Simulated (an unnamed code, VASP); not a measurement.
# Two plane-wave programs on Ti

POSCAR

```
Ti
1.0
   -1.6258948694      1.4633053825      1.6258948694
    1.6258948694     -1.4633053825      1.6258948694
    1.6258948694      1.4633053825     -1.6258948694
Ti
1
Direct
    0.0000000000      0.0000000000      0.0000000000
```

INCAR.step1

```
SYSTEM = Ti
ALGO = Normal
EDIFF = 1E-4
ENCUT = 520
GGA = PE
ISMEAR = 0
LASPH = .True.
LCHARG = .False.
LREAL = .False.
LWAVE = .True.
NBANDS = 12
NELM = 80
PREC = Accurate
SIGMA = 0.15
```

INCAR.step2

```
SYSTEM = Ti
ALGO = Normal
EDIFF = 1E-6
ENCUT = 520
ISIF = 2
ISMEAR = 0
ISTART = 1
LASPH = .True.
LCHARG = .False.
LMIXTAU = .True.
LREAL = .False.
LWAVE = .False.
METAGGA = R2SCAN
NBANDS = 12
NELM = 80
PREC = Accurate
SIGMA = 0.15
```

KPOINTS

```
k-points
0
Gamma
  26 26 26
  0 0 0
```

Input for the unnamed code:

```yaml
crystal:
  lattice:
    - [-1.6258948694, 1.4633053825, 1.6258948694]
    - [1.6258948694, -1.4633053825, 1.6258948694]
    - [1.6258948694, 1.4633053825, -1.6258948694]
  atoms:
    - { symbol: Ti, position: [0.0, 0.0, 0.0] }
basis:
  ecutwfc: 500
kpoints:
  mp_grid: { grid: [26, 26, 26] }
hamiltonian:
  xc: r2scan
scf:
  occupations: { method: gaussian, width: 0.15 }
output:
  forces: true
  stress: true
  eigenvalues: true
```

Change from the starting cell: strain -0.1000 x Voigt [0, 1, 0, 0, 0, 0], atoms carried along.

Alike in both runs: task single point; functional r2SCAN; k mesh 26 × 26 × 26; occupations gaussian, width 0.15 eV; no spin polarisation.

|  | VASP | unnamed code |
| --- | --- | --- |
| version | VASP 6.6.1 | unnamed code |
| potentials or method | VASP PAW PBE potentials, release 64 (Ti_sv) | scalar-relativistic, plane waves, PAW |
| plane-wave cutoff (eV) | 520 | 500 |
| valence electrons in the cell | 12 | 12 |

The unnamed code gave:

| Item | Value |
| --- | --- |
| gap on the k mesh at the Fermi level (eV) | none |
| pressure (GPa) | 14.0 |
| traceless stress, the component that is largest in VASP (GPa) | -1.26 |

Problem. Estimate VASP's values.

Solution. gap on the k mesh at the Fermi level (eV): none; pressure (GPa): 14.5; traceless stress, the component that is largest in VASP (GPa): -1.26.

VASP's potentials were made for PBE, not for r2SCAN. A gap of «none» marks a metal or a gap that the smearing closes. The functional is the same, so the differences come from potentials, cutoffs and numerics.

Time and hardware:

|  | unnamed code | VASP |
| --- | --- | --- |
| wall time | 25 s | not given |
| run on | 1 thread | 1 core |
| processor | Arm Neoverse V1 | Intel Xeon 6975P-C (Granite Rapids) |
| launch command | `dft run input.yaml --threads 1 --pin off --max-ram 2560MiB --backend cpu --events-out ev --progress --plain --runs-dir out` | `mpirun -np 1 vasp_std > vasp.out` |

Each run was timed once on a host shared with other jobs, which can slow it. A time includes anything else that the run computed. The unnamed code was a development build. These times show the scale of the cost.
